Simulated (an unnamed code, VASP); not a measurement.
# Sb in VASP and in the unnamed code

```
CELL_PARAMETERS angstrom
2.17211 1.25407 3.74400
-2.17211 1.25407 3.74400
0.00000 -2.50813 3.74400
ATOMIC_POSITIONS crystal
Sb 0.23364 0.23364 0.23364
Sb 0.76636 0.76636 0.76636
```

Change from the starting cell: equal xx and yy strain of +1 %.

Alike in both runs: task single point; functional LDA; k mesh 12 × 12 × 12; occupations fermi-dirac, width 0.03 eV; no spin polarisation.

```csv
,VASP,unnamed code
version,VASP 6.6.1,unnamed code
potentials or method,"VASP PAW LDA potentials, release 64 (Sb), cutoff 520 eV","all-electron LAPW, scalar-relativistic"
```

The unnamed code gave:

* pressure (GPa): -2.0
* traceless stress, the component that is largest in VASP (GPa): 0.18
* rms of the force components (eV/Å): 0.003

Q: Estimate VASP's values.

A: Pressure (GPa): -1.8; traceless stress, the component that is largest in VASP (GPa): 0.11; rms of the force components (eV/Å): 0.032.

LDA's correlation is that of Perdew and Zunger in VASP and of Perdew and Wang (1992) in the unnamed code. Atom by atom the forces differ by 0.035 eV/Å (rms over components). The unnamed code ran all-electron here, and VASP with PAW potentials.

Neither program's run includes spin-orbit coupling.

Time and hardware:

|  | VASP | unnamed code |
| --- | --- | --- |
| wall time | not given | 57 s |
| run on | 1 core | 1 thread |
| processor | AMD EPYC 7R13 (Zen 3) | Arm Neoverse V1 |
| launch command | `mpirun -np 1 vasp_std > vasp.out` | `dft run input.yaml --threads 1 --pin off --max-ram 3072MiB --backend cpu --events-out ev --progress --plain --runs-dir out` |

Each run was timed once on a host shared with other jobs, which can slow it. A time includes anything else that the run computed. The unnamed code was a development build. These times show the scale of the cost.
